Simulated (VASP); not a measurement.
# AgCl (Cmcm) in VASP: single point with PBE

Aim: the single point of AgCl with PBE.

All numbers are computed with VASP 6.6.1; they aren't measurements. Logs are shortened: lines on timing, memory, paths and dates and some standing lists are left out, and cuts for length are marked.

**1. The cell of the first run**

Symmetry: Cmcm, No. 63, orthorhombic system. The conventional cell has a = 3.726 Å, b = 11.112 Å, c = 3.942 Å, α = 90.00°, β = 90.00°, γ = 90.00°. Within 4.0 Å of Ag (site symmetry m2m) lie 7 Cl at 2.73 to 3.24 Å and 6 Ag at 3.04 to 3.94 Å. Cl (site symmetry m2m) has 7 Ag at 2.73 to 3.24 Å and 10 Cl at 3.57 to 3.94 Å within 4.0 Å.

**2. Single point, PBE**

INCAR

```
SYSTEM = AgCl
PREC = Accurate
ENCUT = 630
EDIFF = 1E-6
ISMEAR = -1
SIGMA = 0.02
LREAL = .False.
LASPH = .True.
NELM = 120
ALGO = Normal
ISIF = 2
LWAVE = .False.
LCHARG = .False.
GGA = PE
NBANDS = 34
GGA_COMPAT = .False.
```

KPOINTS

```
regular mesh
0
Gamma
  8 8 6
  0 0 0
```

POSCAR

```
AgCl
1.0
    1.8631438178     -5.5561090586      0.0000000000
    1.8631438178      5.5561090586      0.0000000000
    0.0000000000      0.0000000000      3.9419952114
Ag Cl
2 2
Direct
    0.3957836907      0.6042163093      0.7500000000
    0.6042163093      0.3957836907      0.2500000000
    0.8659204715      0.1340795285      0.2500000000
    0.1340795285      0.8659204715      0.7500000000
```

Potentials or basis: VASP PAW PBE potentials, release 64 (Ag_sv_GW, Cl).

On the command line:

```console
cat potpaw_PBE.64/Ag_sv_GW/POTCAR potpaw_PBE.64/Cl/POTCAR > POTCAR
mpirun -np 1 vasp_std > vasp.out
```

OUTCAR:

```text
SYSTEM = AgCl
   PREC = Accurate
   ENCUT = 630
   EDIFF = 1E-6
   ISMEAR = -1
   LREAL = .False.
   LASPH = .True.
   NELM = 120
   ISIF = 2
   GGA = PE

 ion  position               nearest neighbor table
   1  0.396  0.604  0.750-
   2  0.604  0.396  0.250-
   3  0.866  0.134  0.250-
   4  0.134  0.866  0.750-

  LATTYP: Found a base centered orthorhombic cell.
 ALAT       =     3.7262876356
 B/A-ratio  =     2.9821149637
 C/A-ratio  =     1.0578880636

  Lattice vectors:

 A1 = (   1.8631438178,  -5.5561090586,   0.0000000000)
 A2 = (   1.8631438178,   5.5561090586,   0.0000000000)
 A3 = (   0.0000000000,   0.0000000000,   3.9419952114)

Analysis of symmetry for initial positions (statically):
=====================================================================
 Subroutine PRICEL returns:
 Original cell was already a primitive cell.

 Routine SETGRP: Setting up the symmetry group for a
 base centered orthorhombic supercell.

 Subroutine GETGRP returns: Found  8 space group operations
 (whereof  4 operations were pure point group operations)
 out of a pool of  8 trial point group operations.

The static configuration has the point symmetry C_2h.
 The point group associated with its full space group is D_2h.

Analysis of symmetry for dynamics (positions and initial velocities):
=====================================================================
 Subroutine PRICEL returns:
 Original cell was already a primitive cell.

 Routine SETGRP: Setting up the symmetry group for a
 base centered orthorhombic supercell.

 Subroutine GETGRP returns: Found  8 space group operations
 (whereof  4 operations were pure point group operations)
 out of a pool of  8 trial point group operations.

The dynamic configuration has the point symmetry C_2h.
 The point group associated with its full space group is D_2h.

 Subroutine INISYM returns: Found  8 space group operations
 (whereof  4 operations are pure point group operations),
 and found     1 'primitive' translations

----------------------------------------------------------------------------------------

                                     Primitive cell

  volume of cell :      81.6137

  direct lattice vectors                    reciprocal lattice vectors
     1.863143818 -5.556109059  0.000000000     0.268363610 -0.089991034  0.000000000
     1.863143818  5.556109059  0.000000000     0.268363610  0.089991034  0.000000000
     0.000000000  0.000000000  3.941995211     0.000000000  0.000000000  0.253678644

  length of vectors
     5.860175147  5.860175147  3.941995211     0.283050195  0.283050195  0.253678644

  position of ions in fractional coordinates (direct lattice)
     0.395783691  0.604216309  0.750000000
     0.604216309  0.395783691  0.250000000
     0.865920471  0.134079529  0.250000000
     0.134079529  0.865920471  0.750000000

  ion indices of the primitive-cell ions
   primitive index   ion index
                 1           1
                 2           2
                 3           3
                 4           4

----------------------------------------------------------------------------------------

 KPOINTS: regular mesh

Automatic generation of k-mesh.
 Grid dimensions read from file:
 generate k-points for:    8    8    6

 Generating k-lattice:

  Cartesian coordinates                     Fractional coordinates (reciprocal lattice)
     0.033545451 -0.011248879  0.000000000     0.125000000  0.000000000  0.000000000
     0.033545451  0.011248879  0.000000000     0.000000000  0.125000000  0.000000000
     0.000000000  0.000000000  0.042279774     0.000000000  0.000000000  0.166666667

  Length of vectors
     0.035381274  0.035381274  0.042279774

  Shift w.r.t. Gamma in fractional coordinates (k-lattice)
     0.000000000  0.000000000  0.000000000

 Subroutine IBZKPT returns following result:
 ===========================================

 Found     84 irreducible k-points:

 Following reciprocal coordinates:
            Coordinates               Weight
  0.000000  0.000000  0.000000      1.000000
  0.125000  0.000000  0.000000      4.000000
  0.250000  0.000000  0.000000      4.000000
  0.375000  0.000000  0.000000      4.000000
  0.500000  0.000000  0.000000      2.000000
  0.125000  0.125000  0.000000      2.000000
[... 16 lines left out ...]
  0.125000  0.000000  0.166667      8.000000
  0.250000  0.000000  0.166667      8.000000
 [... further k-points ...]
   k-points           NKPTS =     84   k-points in BZ     NKDIM =     84   number of bands    NBANDS=     34
   number of dos      NEDOS =    301   number of ions     NIONS =      4
   total plane-waves  NPLWV =  73728
   dimension x,y,z NGX =    48 NGY =   48 NGZ =   32
   dimension x,y,z NGXF=    96 NGYF=   96 NGZF=   64
   ions per type =               2   2
   NGX,Y,Z   is equivalent  to a cutoff of  13.62, 13.62, 13.50 a.u.
   NGXF,Y,Z  is equivalent  to a cutoff of  27.23, 27.23, 26.99 a.u.
 SYSTEM =  AgCl
   PREC   = accura    normal or accurate (medium, high low for compatibility)
   ISTART =      0    job   : 0-new  1-cont  2-samecut
   ICHARG =      2    charge: 1-file 2-atom 10-const
   ISPIN  =      1    spin polarized calculation?
   LNONCOLLINEAR =      F non collinear calculations
   LSORBIT =      F    spin-orbit coupling
   LASPH  =      T    aspherical Exc in radial PAW
   ENCUT  =  630.0 eV  46.30 Ry    6.80 a.u.  11.99 11.99  8.07*2*pi/ulx,y,z
   NELM   =    120;   NELMIN=  2; NELMDL= -5     # of ELM steps
   EDIFF  = 0.1E-05   stopping-criterion for ELM
   LREAL  =      F    real-space projection
[... 7 lines left out ...]
   TEBEG  =    0.0;   TEEND  =   0.0 temperature during run
   PSTRESS=    0.0 pullay stress
   NELECT =      52.0000    total number of electrons
   NUPDOWN=      -1.0000    fix difference up-down
   EMIN   =  10.00;   EMAX   =-10.00  energy-range for DOS
   EFERMI =   0.00;   METHOD = LEGACY
   ISMEAR =    -1;   SIGMA  =   0.02  broadening in eV -4-tet -1-fermi 0-gaus
   EFERMI_NEDOS =   21; number of points for ismear=-14 and -15
   IALGO  =     38    algorithm
   IMIX   =      4    mixing-type and parameters
     AMIX     =   0.40;   BMIX     =  1.00
     AMIX_MAG =   1.60;   BMIX_MAG =  1.00
  volume/ion in A,a.u.               =      20.40       137.69
  Fermi-wavevector in a.u.,A,eV,Ry     =   1.408710  2.662076 27.000262  1.984463
  Thomas-Fermi vector in A             =   2.530840
   LORBIT       =      0    0 simple, 1 ext, 2 COOP (PROOUT), +10 PAW based schemes
   GGA     = PE    functional components
   LHFCALC =     F    Hartree Fock is set to
   AEXX    =    0.0000 exact exchange contribution
   IVDW    =     0    specifies the selected vdW correction
   LEPSILON=     F    determine dielectric tensor
   LRPA    =     F    only Hartree local field effects (RPA)
 non-spin polarized calculation
  energy-cutoff  :      630.00
  volume of cell :       81.61
 maximum number of plane-waves:      2960
   NGX = 23   NGY = 23   NGZ = 17

 number of electron      52.0000011 magnetization

 Free energy of the ion-electron system (eV)
  ---------------------------------------------------
  ext. energy  EPLUGINS =         0.00000000
  ---------------------------------------------------
  free energy    TOTEN  =        -6.52667789 eV

  energy without entropy =       -6.52667781  energy(sigma->0) =       -6.52667785

 E-fermi :   4.0346     XC(G=0): -10.3770

 val. band max:        3.7894058016   @ k =   0.2500   0.2500   0.0000
 cond. band min:       4.2421607998   @ k =   0.0000   0.0000   0.0000
 fundamental gap:      0.4527549982
 Fermi energy:         4.0345805269

 k-point     1 :       0.0000    0.0000    0.0000
  band No.  band energies     occupation
      1     -86.2979      2.00000
      2     -86.2952      2.00000
      3     -49.8569      2.00000
      4     -49.8308      2.00000
      5     -49.8260      2.00000
      6     -49.8082      2.00000
[... 26 lines left out ...]
     33      14.0078      0.00000
     34      14.7867      0.00000

 k-point     2 :       0.1250    0.0000    0.0000
  band No.  band energies     occupation
      1     -86.2979      2.00000
      2     -86.2952      2.00000
      3     -49.8568      2.00000
      4     -49.8308      2.00000
      5     -49.8260      2.00000
      6     -49.8083      2.00000
[... 26 lines left out ...]
     33      14.2509      0.00000
     34      14.8536      0.00000

 k-point     3 :       0.2500    0.0000    0.0000
  band No.  band energies     occupation
      1     -86.2979      2.00000
      2     -86.2952      2.00000
      3     -49.8567      2.00000
      4     -49.8309      2.00000
      5     -49.8259      2.00000
      6     -49.8082      2.00000
[... 26 lines left out ...]
     33      13.9356      0.00000
     34      14.8753      0.00000

 k-point     4 :       0.3750    0.0000    0.0000
  band No.  band energies     occupation
      1     -86.2979      2.00000
      2     -86.2951      2.00000
      3     -49.8565      2.00000
      4     -49.8309      2.00000
      5     -49.8258      2.00000
      6     -49.8082      2.00000
[... 26 lines left out ...]
     33      13.1388      0.00000
     34      14.9084      0.00000

 k-point     5 :       0.5000    0.0000    0.0000
  band No.  band energies     occupation
      1     -86.2978      2.00000
      2     -86.2951      2.00000
      3     -49.8565      2.00000
      4     -49.8309      2.00000
      5     -49.8257      2.00000
      6     -49.8082      2.00000
[... 621 lines left out ...]
 k-point    22 :       0.0000    0.0000    0.1667
  band No.  band energies     occupation
      1     -86.2977      2.00000
      2     -86.2954      2.00000
      3     -49.8560      2.00000
      4     -49.8361      2.00000
      5     -49.8217      2.00000
      6     -49.8091      2.00000
[... 26 lines left out ...]
     33      13.3108      0.00000
     34      14.4038      0.00000

 k-point    23 :       0.1250    0.0000    0.1667
  band No.  band energies     occupation
      1     -86.2977      2.00000
      2     -86.2954      2.00000
      3     -49.8559      2.00000
      4     -49.8361      2.00000
      5     -49.8216      2.00000
      6     -49.8090      2.00000
[... 26 lines left out ...]
     33      13.3729      0.00000
     34      13.4797      0.00000

 k-point    24 :       0.2500    0.0000    0.1667
  band No.  band energies     occupation
      1     -86.2977      2.00000
      2     -86.2954      2.00000
      3     -49.8558      2.00000
      4     -49.8361      2.00000
      5     -49.8215      2.00000
      6     -49.8090      2.00000
[... 26 lines left out ...]
     33      13.2057      0.00000
     34      13.7434      0.00000

 [... further k-points ...]

------------------------ aborting loop because EDIFF is reached ----------------------------------------

  FORCE on cell =-STRESS in cart. coord.  units (eV):
  Direction    XX          YY          ZZ          XY          YZ          ZX
  --------------------------------------------------------------------------------------
  -------------------------------------------------------------------------------------
  Total        0.8168691      0.8153637      0.7290710      0.0000000     -0.0000000      0.0000000
  in kB       16.0361389     16.0065869     14.3125556      0.0000000     -0.0000000      0.0000000
  external PRESSURE =      15.4517605 kB  Pullay stress =       0.0000000 kB

 VOLUME and BASIS-vectors are now :
 -----------------------------------------------------------------------------
  energy-cutoff  :      630.00
  volume of cell :       81.61
      direct lattice vectors                 reciprocal lattice vectors
     1.863143818 -5.556109059  0.000000000     0.268363610 -0.089991034  0.000000000
     1.863143818  5.556109059  0.000000000     0.268363610  0.089991034  0.000000000
     0.000000000  0.000000000  3.941995211     0.000000000  0.000000000  0.253678644

 POSITION                                       TOTAL-FORCE (eV/Angst)
 -----------------------------------------------------------------------------------
      1.86314      1.15807      2.95650         0.000000     -0.001103      0.000000
      1.86314     -1.15807      0.98550         0.000000      0.001103     -0.000000
      1.86314     -4.06619      0.98550         0.000000      0.016816      0.000000
      1.86314      4.06619      2.95650         0.000000     -0.016816      0.000000
 -----------------------------------------------------------------------------------
    total drift:                                0.000000      0.000000     -0.000000

  FREE ENERGIE OF THE ION-ELECTRON SYSTEM (eV)
  ---------------------------------------------------
  free  energy   TOTEN  =        -6.5266778925 eV

  energy  without entropy=       -6.5266778116  energy(sigma->0) =       -6.52667785
```

It took 9.7 min on 1 thread of AMD EPYC, shared host; peak memory 0.43 GiB.

Results:

```yaml
Free_energy: -6.5267 eV
Pressure: 1.5 GPa
Largest_force: 0.017 eV/Å
Band_gap_on_the_k_mesh: 0.45 eV (least direct gap 1.97 eV)
```

Forces in eV/Å, atoms in the order of the input:
```
Ag   0.000 -0.001  0.000
Ag   0.000  0.001  0.000
Cl   0.000  0.017  0.000
Cl   0.000 -0.017  0.000
```

Levels at points of the mesh, in eV from the valence-band top:
```tsv
k point	band 24	band 25	band 26	band 27	band 28	band 29
(0.00, 0.00, 0.00)	-1.82	-1.71	-1.52	0.45	3.08	7.70
(0.50, 0.00, 0.00)	-1.04	-0.07	-0.01	3.15	5.14	5.73
(0.50, 0.50, 0.00)	-1.71	-1.65	-1.51	2.04	3.60	6.41
(0.00, 0.00, 0.50)	-1.32	-0.13	-0.13	4.37	4.37	6.77
(0.50, 0.00, 0.50)	-2.07	-1.51	-1.51	2.80	2.80	7.36
(0.50, 0.50, 0.50)	-0.79	-0.17	-0.17	3.67	3.67	6.74
```

Caveat: semilocal functionals underestimate gaps, and a narrow one can read as zero.
